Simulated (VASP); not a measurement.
La2O, 3 atoms in the cell. The structure is orthorhombic, space group Cmmm (No. 65). The conventional cell has a = 5.170 Å, b = 5.181 Å, c = 5.173 Å, α = 90.00°, β = 90.00°, γ = 90.00°. La (site symmetry mmm) has 4 O at 2.59 Å within 3.4 Å. Within 3.4 Å of La (site symmetry mmm) lie 2 O at 2.59 Å. Within 3.4 Å of O (site symmetry mmm) lie 6 La at 2.59 Å. The cell was generated, and may not be a known phase.

| Quantity | Value |
| --- | --- |
| Program | VASP 6.6.1 |
| Task | single point |
| Functional | PBE |
| Potentials or basis | VASP PAW PBE potentials, release 64 (La, O) |
| Cutoff | 600 eV |
| k mesh | 4 × 4 × 4 |
| Occupations | gaussian, width 0.1 eV |
| Spin | no spin polarisation |
| Dipole correction | no |
| Further INCAR settings | ALGO = Normal; EDIFF = 1e-06; NBANDS = 21 |

Potentials or basis: VASP PAW PBE potentials, release 64 (La, O).

The run is started by

```sh
$ cat potpaw_PBE.64/La/POTCAR potpaw_PBE.64/O/POTCAR > POTCAR
$ mpirun -np 1 vasp_std > vasp.out
```

Hardware: 1 thread of Intel(R) Xeon(R) Processor (Emerald Rapids), with other jobs on the host.

Problem. How long does it take, and how much memory?

Solution. Run time: 57 s on 1 thread of Intel(R) Xeon(R) Processor (Emerald Rapids), with other jobs on the host, peak memory 0.21 GiB. Counts: scf iterations 14, k points 21.
